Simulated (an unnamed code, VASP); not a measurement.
## Si2Ge in VASP and in the unnamed code

Contents of INCAR:

```
SYSTEM = Si2Ge
  PREC = Accurate
  ENCUT = 520
  EDIFF = 1E-6
  ISMEAR = 0
  SIGMA = 0.1
  LREAL = .FALSE.
  LASPH = .TRUE.
  NELM = 80
  ALGO = Normal
  ISIF = 2
  LWAVE = .FALSE.
  LCHARG = .FALSE.
  GGA = PE
  NBANDS = 31
```

File KPOINTS:

```
Automatic mesh
0
G
  6 6 4
  0 0 0
```

The input POSCAR:

```
Si2Ge
1.0
    2.8439481000     -2.4656152800      0.0000000000
    2.8439481000      2.4656152800      0.0000000000
   -1.9103719600      0.0000000000      7.0844059800
Si Ge
4 2
Direct
    0.3750000000      0.3750000000      0.6250000000
    0.7083333300      0.7083333300      0.9583333300
    0.2916666700      0.2916666700      0.0416666700
    0.6250000000      0.6250000000      0.3750000000
    0.0416666700      0.0416666700      0.2916666700
    0.9583333300      0.9583333300      0.7083333300
```

Input for the unnamed code:

```yaml
crystal:
  lattice:
    - [2.8439481, -2.46561528, 0.0]
    - [2.8439481, 2.46561528, 0.0]
    - [-1.91037196, 0.0, 7.08440598]
  atoms:
    - { symbol: Si, position: [0.375, 0.375, 0.625] }
    - { symbol: Si, position: [0.70833333, 0.70833333, 0.95833333] }
    - { symbol: Si, position: [0.29166667, 0.29166667, 0.04166667] }
    - { symbol: Si, position: [0.625, 0.625, 0.375] }
    - { symbol: Ge, position: [0.04166667, 0.04166667, 0.29166667] }
    - { symbol: Ge, position: [0.95833333, 0.95833333, 0.70833333] }
basis:
  ecutwfc: 420
kpoints:
  mp_grid: { grid: [6, 6, 4] }
hamiltonian:
  xc: pbe
scf:
  occupations: { method: gaussian, width: 0.1 }
  lower_state_search: "off"
output:
  forces: true
  stress: true
  eigenvalues: true
```

Alike in both runs: task single point; functional PBE; k mesh 6 × 6 × 4; occupations gaussian, width 0.1 eV; no spin polarisation.

```csv
,VASP,unnamed code
version,VASP 6.6.1,unnamed code
potentials or method,"VASP PAW PBE potentials, release 64 (Si, Ge_d)","scalar-relativistic, plane waves, PAW"
plane-wave cutoff (eV),520,420
valence electrons in the cell,44,44
```

```csv
,VASP,unnamed code,unnamed code less VASP
gap on the k mesh at the Fermi level (eV),none,none,-
pressure (GPa),0.4,0.4,+0.06
"traceless stress, the component that is largest in VASP (GPa)",1.83,1.81,-0.013
rms of the force components (eV/Å),0.200,0.199,-0.0006
```

Atom by atom the forces differ by 0.001 eV/Å (rms over components). A gap of «none» marks a metal or a gap that the smearing closes.

Time and hardware:

|  | VASP | unnamed code |
| --- | --- | --- |
| wall time | not given | 7.1 s |
| run on | 1 core | 1 thread |
| processor | Intel Xeon 6975P-C (Granite Rapids) | Arm Neoverse V2 |
| launch command | `mpirun -np 1 vasp_std > vasp.out` | `dft run input.yaml --threads 1 --pin off --max-ram 2560MiB --backend cpu --events-out ev --progress --plain --runs-dir out` |

Each time is that of a single run on a shared host, so it is rough. A time includes anything else that the run computed. The unnamed code was a development build. These times show the scale of the cost.
